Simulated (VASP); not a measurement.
Input of a VASP 6.6.1 run:

INCAR

```
SYSTEM = Sb
  ALGO = Normal
  EDIFF = 1E-8
  ENCUT = 400
  GGA = PS
  GGA_COMPAT = .FALSE.
  ISIF = 2
  ISMEAR = -1
  LASPH = .TRUE.
  LCHARG = .FALSE.
  LEFG = .TRUE.
  LREAL = .FALSE.
  LWAVE = .FALSE.
  NBANDS = 8
  NELM = 120
  PREC = Accurate
  SIGMA = 0.05
```

File KPOINTS:

```
k-points
0
G
  19 19 19
  0 0 0
```

Contents of POSCAR:

```
Sb
1.0
   -1.5050000000      1.5050000000      2.5544000000
    1.5050000000     -1.5050000000      2.5544000000
    1.5050000000      1.5050000000     -2.5544000000
Sb
1
Direct
    0.0000000000      0.0000000000      0.0000000000
```

Potentials or basis: VASP PAW PBE potentials, release 64 (Sb).

Command:

```bash
$ cat potpaw_PBE.64/Sb/POTCAR > POTCAR
$ mpirun -np 1 vasp_std > vasp.out
```

Problem. What does it give for the pressure?

Solution. 12.1 GPa.

Problem. Predict the band gap on the k mesh.

Solution. Zero (an odd number of electrons rules out a gap without spin polarisation).

Stress tensor (GPa, compression positive):
```
12.81  0.00  0.00
 0.00 12.81  0.00
 0.00  0.00 10.55
```

Caveat: the cell differs from its parent crystal (zz strain of +3 %); the cell stands under pressure; without QUAD_EFG the Cq values of the log hold for a quadrupole moment of 1 mb, not for the nuclei; the PAW data sets were made with another functional, which shifts forces and pressure a little; spin-orbit coupling is left out, which moves the levels of the heavy elements; an odd number of electrons without spin polarisation forces a metal; a magnetic or distorted state may lie lower.

The VASP run behind this needed 71 s of wall time on one MPI rank of Intel Xeon 8259CL. The host was shared with other jobs, which can slow a run.
